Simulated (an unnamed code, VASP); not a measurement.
Two plane-wave programs on TiAl

INCAR

```
PREC = Accurate ; ENCUT = 520
EDIFF = 1E-6 ; ISMEAR = 0
SIGMA = 0.15 ; LREAL = False
LASPH = True ; NELM = 100
ALGO = Fast ; ISIF = 2
LWAVE = False ; LCHARG = False
NBANDS = 14
```

Contents of KPOINTS:

```
Automatic mesh
0
Gamma
  16 16 16
```

The input POSCAR:

```
TiAl
1.0
    2.8494320788      0.0000000000      0.0000000000
    0.0000000000      2.8494320788      0.0000000000
    0.0000000000      0.0000000000      4.2060466915
Ti Al
1 1
Direct
    0.0000000000      0.0000000000      0.0000000000
    0.5000000000      0.5000000000      0.5000000000
```

Input for the unnamed code:

```yaml
crystal:
  lattice:
    - [2.8494320788, 0.0, 0.0]
    - [0.0, 2.8494320788, 0.0]
    - [0.0, 0.0, 4.2060466915]
  atoms:
    - { symbol: Ti, position: [0.0, 0.0, 0.0] }
    - { symbol: Al, position: [0.5, 0.5, 0.5] }
basis:
  ecutwfc: 520.0
kpoints:
  mp_grid: { grid: [16, 16, 16] }
hamiltonian:
  xc: lda
  pseudopotentials: { kind: paw, paw: { folder: soft_1 } }
scf:
  occupations: { method: gaussian, width: 0.15 }
output:
  forces: true
  stress: true
  eigenvalues: true
```

Alike in both runs: task single point; functional LDA; k mesh 16 × 16 × 16; occupations gaussian, width 0.15 eV; no spin polarisation.

|  | VASP | unnamed code |
| --- | --- | --- |
| version | VASP 6.6.1 | unnamed code |
| potentials or method | VASP PAW LDA potentials, release 64 (Ti_sv, Al) | scalar-relativistic, plane waves, PAW |
| plane-wave cutoff (eV) | 520 | 520 |
| valence electrons in the cell | 15 | 15 |

The unnamed code gave:

| Quantity | Value |
| --- | --- |
| gap on the k mesh at the Fermi level (eV) | none |
| pressure (GPa) | -11.3 |
| traceless stress, the component that is largest in VASP (GPa) | -1.10 |

Estimate VASP's values.

gap on the k mesh at the Fermi level (eV): none; pressure (GPa): -11.1; traceless stress, the component that is largest in VASP (GPa): -1.09.

The unnamed code warns that its potentials were made for another functional, while VASP's fit it. LDA's correlation is that of Perdew and Zunger in VASP and of Perdew and Wang (1992) in the unnamed code. A gap of «none» marks a metal or a gap that the smearing closes.

Time and hardware:

- unnamed code: 3.4 s of wall time on 1 thread of an AMD EPYC 9R45 (Zen 5), started by `dft run input.yaml --threads 1 --pin off --max-ram 2048MiB --backend cpu --events-out ev --progress --plain --runs-dir out`.

Each run was timed once on a shared host, so it is rough. A run may also have computed things that aren't shown. The unnamed code was a development build. These times show the scale of the cost.
